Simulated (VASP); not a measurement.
# CaO (Fm-3m) in VASP: notebook

CaO is run at these levels: r2SCAN; tasks: single point, relaxation of cell and atoms.

Everything below comes from runs of VASP 6.6.1. Logs are shortened: lines on timing, memory, paths and dates and some standing lists are left out, and cuts for length are marked.

## (1) The cell of the first run

The structure is cubic, space group Fm-3m (No. 225). The conventional cell has a = 4.907 Å, b = 4.907 Å, c = 4.907 Å, α = 90.00°, β = 90.00°, γ = 90.00°. Ca (site symmetry m-3m) has 6 O at 2.45 Å within 3.2 Å. O (site symmetry m-3m) has 6 Ca at 2.45 Å within 3.2 Å.

## (2) Single point, r2SCAN

POSCAR reads:

```
CaO
1.0
    0.0000000000      2.4535000000      2.4535000000
    2.4535000000      0.0000000000      2.4535000000
    2.4535000000      2.4535000000      0.0000000000
Ca O
1 1
Direct
    0.0000000000      0.0000000000      0.0000000000
    0.5000000000      0.5000000000      0.5000000000
```

INCAR.step1 reads:

```
SYSTEM = CaO
  ALGO = Normal
  EDIFF = 1E-4
  ENCUT = 520
  GGA = PE
  ISMEAR = 0
  LASPH = .True.
  LCHARG = .False.
  LREAL = .False.
  LWAVE = .True.
  NBANDS = 15
  NELM = 80
  PREC = Accurate
  SIGMA = 0.1
```

INCAR.step2 reads:

```
SYSTEM = CaO
  ALGO = Normal
  EDIFF = 1E-7
  ENCUT = 520
  ISIF = 2
  ISMEAR = 0
  ISTART = 1
  LASPH = .True.
  LCHARG = .False.
  LMIXTAU = .True.
  LREAL = .False.
  LWAVE = .False.
  METAGGA = R2SCAN
  NBANDS = 15
  NELM = 80
  PREC = Accurate
  SIGMA = 0.1
```

KPOINTS reads:

```
k-points
0
Gamma
  6 6 6
  0 0 0
```

Potentials or basis: VASP PAW PBE potentials, release 64 (Ca_sv, O).

Launch:

```
cat potpaw_PBE.64/Ca_sv/POTCAR potpaw_PBE.64/O/POTCAR > POTCAR
cp INCAR.step1 INCAR
mpirun -np 1 vasp_std > vasp.out
cp INCAR.step2 INCAR
mpirun -np 1 vasp_std > vasp.out
```

OUTCAR:

```text
SYSTEM = CaO
   EDIFF = 1E-7
   ENCUT = 520
   ISIF = 2
   ISMEAR = 0
   ISTART = 1
   LASPH = .True.
   LREAL = .False.
   METAGGA = R2SCAN
   NELM = 80
   PREC = Accurate

 ion  position               nearest neighbor table
   1  0.000  0.000  0.000-   2 2.45   2 2.45   2 2.45   2 2.45   2 2.45   2 2.45
   2  0.500  0.500  0.500-   1 2.45   1 2.45   1 2.45   1 2.45   1 2.45   1 2.45

  LATTYP: Found a face centered cubic cell.
 ALAT       =     4.9070000000

  Lattice vectors:

 A1 = (   0.0000000000,   2.4535000000,   2.4535000000)
 A2 = (   2.4535000000,   0.0000000000,   2.4535000000)
 A3 = (   2.4535000000,   2.4535000000,   0.0000000000)

Analysis of symmetry for initial positions (statically):
=====================================================================
 Subroutine PRICEL returns:
 Original cell was already a primitive cell.

 Routine SETGRP: Setting up the symmetry group for a
 face centered cubic supercell.

 Subroutine GETGRP returns: Found 48 space group operations
 (whereof 48 operations were pure point group operations)
 out of a pool of 48 trial point group operations.

The static configuration has the point symmetry O_h .

Analysis of symmetry for dynamics (positions and initial velocities):
=====================================================================
 Subroutine PRICEL returns:
 Original cell was already a primitive cell.

 Routine SETGRP: Setting up the symmetry group for a
 face centered cubic supercell.

 Subroutine GETGRP returns: Found 48 space group operations
 (whereof 48 operations were pure point group operations)
 out of a pool of 48 trial point group operations.

The dynamic configuration has the point symmetry O_h .

 Subroutine INISYM returns: Found 48 space group operations
 (whereof 48 operations are pure point group operations),
 and found     1 'primitive' translations

----------------------------------------------------------------------------------------

                                     Primitive cell

  volume of cell :      29.5385

  direct lattice vectors                    reciprocal lattice vectors
     0.000000000  2.453500000  2.453500000    -0.203790503  0.203790503  0.203790503
     2.453500000  0.000000000  2.453500000     0.203790503 -0.203790503  0.203790503
     2.453500000  2.453500000  0.000000000     0.203790503  0.203790503 -0.203790503

  length of vectors
     3.469772975  3.469772975  3.469772975     0.352975506  0.352975506  0.352975506

  position of ions in fractional coordinates (direct lattice)
[... 82 lines left out ...]
   NUPDOWN=      -1.0000    fix difference up-down
   EMIN   =  10.00;   EMAX   =-10.00  energy-range for DOS
   EFERMI =   0.00;   METHOD = LEGACY
   ISMEAR =     0;   SIGMA  =   0.10  broadening in eV -4-tet -1-fermi 0-gaus
   EFERMI_NEDOS =   21; number of points for ismear=-14 and -15
   IALGO  =     38    algorithm
   IMIX   =      4    mixing-type and parameters
     AMIX     =   0.40;   BMIX     =  1.00
     AMIX_MAG =   1.60;   BMIX_MAG =  1.00
  volume/ion in A,a.u.               =      14.77        99.67
  Fermi-wavevector in a.u.,A,eV,Ry     =   1.334501  2.521840 24.230504  1.780892
  Thomas-Fermi vector in A             =   2.463277
   LORBIT       =      0    0 simple, 1 ext, 2 COOP (PROOUT), +10 PAW based schemes
   METAGGA = R2SCAN    functional components
   LHFCALC =     F    Hartree Fock is set to
   AEXX    =    0.0000 exact exchange contribution
   IVDW    =     0    specifies the selected vdW correction
   LEPSILON=     F    determine dielectric tensor
   LRPA    =     F    only Hartree local field effects (RPA)
 non-spin polarized calculation
 Gauss-broadening in eV      SIGMA  =   0.10
  energy-cutoff  :      520.00
  volume of cell :       29.54
 maximum number of plane-waves:       821
 NGX is ok and might be reduce to    28

 number of electron      16.0000005 magnetization

 Free energy of the ion-electron system (eV)
  ---------------------------------------------------
  ext. energy  EPLUGINS =         0.00000000
  ---------------------------------------------------
  free energy    TOTEN  =       -19.42088287 eV

  energy without entropy =      -19.42088287  energy(sigma->0) =      -19.42088287

 E-fermi :   2.2077     XC(G=0): -10.7501

 val. band max:        1.6800788260   @ k =   0.0000   0.0000   0.0000
 cond. band min:       5.8746301028   @ k =   0.5000   0.5000   0.0000
 fundamental gap:      4.1945512768
 Fermi energy:         2.2077183986

 k-point     1 :       0.0000    0.0000    0.0000
  band No.  band energies     occupation
      1     -37.6484      2.00000
      2     -17.5784      2.00000
      3     -17.5784      2.00000
      4     -17.5784      2.00000
      5     -14.6766      2.00000
      6       1.6801      2.00000
      7       1.6801      2.00000
      8       1.6801      2.00000
      9       6.6015      0.00000
     10       8.3700      0.00000
     11       8.3701      0.00000
     12       8.3701      0.00000
     13       9.8605      0.00000
     14       9.8605      0.00000
[... 257 lines left out ...]
      2     -17.9839      2.00000
      3     -17.8910      2.00000
      4     -17.8360      2.00000
      5     -14.2135      2.00000
      6       0.4751      2.00000
      7       0.6811      2.00000
      8       0.8933      2.00000
      9       7.1746      0.00000
     10       9.7090      0.00000
     11      10.2950      0.00000
     12      11.4922      0.00000
     13      11.6850      0.00000
     14      14.8103      0.00000
     15      15.6112      0.00000

------------------------ aborting loop because EDIFF is reached ----------------------------------------

  FORCE on cell =-STRESS in cart. coord.  units (eV):
  Direction    XX          YY          ZZ          XY          YZ          ZX
  --------------------------------------------------------------------------------------
  -------------------------------------------------------------------------------------
  Total       -1.1399565     -1.1399565     -1.1399565      0.0000000      0.0000000     -0.0000000
  in kB      -61.8316251    -61.8316251    -61.8316251      0.0000000      0.0000000     -0.0000000
  external PRESSURE =     -61.8316251 kB  Pullay stress =       0.0000000 kB

 VOLUME and BASIS-vectors are now :
 -----------------------------------------------------------------------------
  energy-cutoff  :      520.00
  volume of cell :       29.54
      direct lattice vectors                 reciprocal lattice vectors
     0.000000000  2.453500000  2.453500000    -0.203790503  0.203790503  0.203790503
     2.453500000  0.000000000  2.453500000     0.203790503 -0.203790503  0.203790503
     2.453500000  2.453500000  0.000000000     0.203790503  0.203790503 -0.203790503

 POSITION                                       TOTAL-FORCE (eV/Angst)
 -----------------------------------------------------------------------------------
      0.00000      0.00000      0.00000         0.000000     -0.000000      0.000000
      2.45350      2.45350      2.45350        -0.000000      0.000000     -0.000000
 -----------------------------------------------------------------------------------
    total drift:                                0.000000      0.000000      0.000000

  FREE ENERGIE OF THE ION-ELECTRON SYSTEM (eV)
  ---------------------------------------------------
  free  energy   TOTEN  =       -19.4208828691 eV

  energy  without entropy=      -19.4208828691  energy(sigma->0) =      -19.42088287
```

OUTCAR.step1:

```text
SYSTEM = CaO
   EDIFF = 1E-4
   ENCUT = 520
   GGA = PE
   ISMEAR = 0
   LASPH = .True.
   LREAL = .False.
[... 498 lines left out ...]
      0.00000      0.00000      0.00000        -0.000000      0.000000      0.000000
      2.45350      2.45350      2.45350         0.000000     -0.000000     -0.000000
 -----------------------------------------------------------------------------------
    total drift:                                0.000000      0.000000      0.000000

  FREE ENERGIE OF THE ION-ELECTRON SYSTEM (eV)
  ---------------------------------------------------
  free  energy   TOTEN  =       -12.7911604953 eV

  energy  without entropy=      -12.7911604953  energy(sigma->0) =      -12.79116050
```

OSZICAR.step1:

```text
N       E                     dE             d eps       ncg     rms          rms(c)
DAV:   1     0.125683262523E+03    0.12568E+03   -0.82999E+03   480   0.108E+03
DAV:   2    -0.908056588392E+01   -0.13476E+03   -0.12733E+03   613   0.291E+02
DAV:   3    -0.143719888056E+02   -0.52914E+01   -0.52679E+01   586   0.594E+01
DAV:   4    -0.145029394371E+02   -0.13095E+00   -0.13089E+00   681   0.829E+00
DAV:   5    -0.145040439697E+02   -0.11045E-02   -0.11045E-02   551   0.738E-01    0.857E+00
DAV:   6    -0.128825286376E+02    0.16215E+01   -0.53792E+00   530   0.218E+01    0.379E+00
DAV:   7    -0.127944787019E+02    0.88050E-01   -0.44209E-01   523   0.662E+00    0.183E+00
DAV:   8    -0.127916266789E+02    0.28520E-02   -0.78445E-02   620   0.302E+00    0.401E-01
DAV:   9    -0.127904563314E+02    0.11703E-02   -0.43149E-03   501   0.531E-01    0.114E-01
DAV:  10    -0.127911876501E+02   -0.73132E-03   -0.83186E-04   536   0.253E-01    0.514E-02
DAV:  11    -0.127911604953E+02    0.27155E-04   -0.42375E-05   450   0.846E-02
   1 F= -.12791160E+02 E0= -.12791160E+02  d E =-.723730E-11
```

Run time: 23 s. Hardware: 1 thread of Intel Xeon 6975P-C (Granite Rapids), shared host; peak memory 0.16 GiB.

What came out:

- Free energy: -19.4209 eV
- Pressure: -6.2 GPa
- Band gap on the k mesh: 4.19 eV (least direct gap 4.58 eV)

Caveat: the cell stands under tension; the PAW data sets were made with another functional, which shifts forces and pressure a little. r2SCAN opens gaps a little over a GGA but as a rule still falls short of measured ones.

## (3) Single point, r2SCAN

This run uses another cell than the first one, of 13.78 Å³/atom.

POSCAR reads:

```
CaO
1.0
    0.0000000000      2.3976771407      2.3976771407
    2.3976771407      0.0000000000      2.3976771407
    2.3976771407      2.3976771407      0.0000000000
Ca O
1 1
Direct
    0.0000000000      0.0000000000      0.0000000000
    0.5000000000      0.5000000000      0.5000000000
```

INCAR.step1 reads:

```
PREC     = Accurate       # precision mode
ENCUT    = 520            # plane-wave cutoff, eV
ISMEAR   = 0              # smearing method
SIGMA    = 0.02           # smearing width, eV
LREAL    = False          # projectors in reciprocal space
LASPH    = True           # aspherical terms in the spheres
NELM     = 80             # most SCF steps
NBANDS   = 15             # bands
GGA      = PE             # functional
ALGO     = Normal         # electronic algorithm
EDIFF    = 1E-4           # SCF threshold, eV
LWAVE    = True           # write WAVECAR
LCHARG   = False          # write CHGCAR
```

INCAR.step2 reads:

```
PREC     = Accurate       # precision mode
ENCUT    = 520            # plane-wave cutoff, eV
EDIFF    = 1E-7           # SCF threshold, eV
ISMEAR   = 0              # smearing method
SIGMA    = 0.02           # smearing width, eV
LREAL    = False          # projectors in reciprocal space
LASPH    = True           # aspherical terms in the spheres
NELM     = 80             # most SCF steps
ALGO     = Normal         # electronic algorithm
ISIF     = 2              # what is computed and relaxed
LWAVE    = False          # write WAVECAR
LCHARG   = False          # write CHGCAR
METAGGA  = R2SCAN         # meta-GGA
LMIXTAU  = True         
NBANDS   = 15             # bands
ISTART   = 1
```

KPOINTS reads:

```
Automatic mesh
0
Gamma
  8 8 8
```

Potentials or basis: VASP PAW PBE potentials, release 64 (Ca_sv, O).

Launch:

```
cat potpaw_PBE.64/Ca_sv/POTCAR potpaw_PBE.64/O/POTCAR > POTCAR
cp INCAR.step1 INCAR
mpirun -np 1 vasp_std > vasp.out
cp INCAR.step2 INCAR
mpirun -np 1 vasp_std > vasp.out
```

Run time: 33 s. Hardware: 1 thread of Intel Xeon 6975P-C (Granite Rapids), shared host; peak memory 0.16 GiB.

It converged, with:

* Free energy: -19.4531 eV
* Pressure: 1.0 GPa
* Band gap on the k mesh: 4.19 eV (least direct gap 4.56 eV)

Levels at points of the mesh, in eV from the valence-band top:
```
           k point  band 4  band 5  band 6  band 7  band 8  band 9  band 10  band 11  band 12  band 13
(0.00, 0.00, 0.00)  -18.91  -16.49    0.00    0.00    0.00    5.49     6.87     6.87     6.87     8.48
(0.50, 0.00, 0.00)  -18.97  -15.18   -2.62   -1.21   -1.21    7.73     9.08     9.08     9.27    11.25
(0.50, 0.50, 0.00)  -19.15  -16.27   -1.29   -0.37   -0.37    4.19     8.81     9.67    10.28    10.28
```

Caveat: the PAW data sets were made with another functional, which shifts forces and pressure a little. A k mesh can miss the band edges.

[end of part 1 of 2]
